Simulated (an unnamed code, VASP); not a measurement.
## MgH2 in VASP and in the unnamed code

```
Mg H
1.0
     0.05426    2.30350    2.33258
     2.40041   -0.01521    2.40206
     2.30318    2.27575    0.08202
Mg H
1 2
Direct
  0.09059 0.94745 0.01088
  0.59442 0.80621 0.73337
  0.31499 0.24633 0.25576
```

Change from the starting cell: all atoms moved at random, sigma 0.25 Å a component, cell strained at random, sigma 0.03; relaxed back.

Alike in both runs: task relaxation of cell and atoms; functional PBE; dispersion D3(BJ); k mesh 12 × 12 × 12; occupations gaussian, width 0.15 eV; no spin polarisation.

|  | VASP | unnamed code |
| --- | --- | --- |
| version | VASP 6.6.1 | unnamed code |
| potentials or method | VASP PAW PBE potentials, release 64 (Mg, H) | scalar-relativistic, plane waves, PAW |
| plane-wave cutoff (eV) | 600 | 420 |
| valence electrons in the cell | 4 | 12 |

|  | VASP | unnamed code | unnamed code less VASP |
| --- | --- | --- | --- |
| gap on the k mesh at the Fermi level, each at its own relaxed structure (eV) | none | none | - |
| relaxed volume (Å³/atom) | 8.51 | 8.55 | +0.042 |
| relaxed length of the cell vector where the two differ most in proportion (Å) | 3.304 | 3.313 | +0.0088 |

A gap of «none» marks a metal or a gap that the smearing closes. VASP's potentials hold 4 valence electrons a cell and the unnamed code's 12, so a difference there can come from the potentials and not from the codes.

Run times:

- unnamed code: 254 s of wall time on 1 thread of an Arm Neoverse V1, started by `dft run input.yaml --threads 1 --pin off --max-ram 2560MiB --backend cpu --events-out ev --progress --plain --runs-dir out`.

Each run was timed once on a host shared with other jobs, which can slow it. The unnamed code's time covers its whole relaxation, of 10 steps. The unnamed code was a development build.
